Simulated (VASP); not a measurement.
Here is a VASP 6.6.1 calculation.

Contents of INCAR:

```
SYSTEM = Mo
  PREC = Accurate
  ENCUT = 500
  EDIFF = 1E-6
  ISMEAR = -1
  SIGMA = 0.1
  LREAL = .FALSE.
  LASPH = .TRUE.
  NELM = 120
  ALGO = Normal
  ISIF = 2
  LWAVE = .FALSE.
  LCHARG = .TRUE.
  GGA = CA
  LELF = .TRUE.
  LVHAR = .TRUE.
  NBANDS = 13
  GGA_COMPAT = .FALSE.
```

The input KPOINTS:

```
regular mesh
0
G
  19 19 19
  0 0 0
```

Contents of POSCAR:

```
Mo
1.0
   -1.2745800382      1.2745800382      1.2745800382
    1.2745800382     -1.2745800382      1.2745800382
    1.2745800382      1.2745800382     -1.2745800382
Mo
1
Direct
    0.0000000000      0.0000000000      0.0000000000
```

Potentials or basis: VASP PAW LDA potentials, release 64 (Mo_sv).

The run is started by

```console
$ cat potpaw_LDA.64/Mo_sv/POTCAR > POTCAR
$ mpirun -np 1 vasp_std > vasp.out
```

(1) Estimate the band gap on the k mesh.

(2) Predict the pressure.

## Answers

(1) zero (bands 7 and 8 overlap by 11.99 eV).

(2) 568.3 GPa.

Caveat: the cell stands under pressure.

The LDA single point behind this needed 12 s of wall time on one MPI rank of Intel Xeon (Emerald Rapids). The host was shared with other jobs.
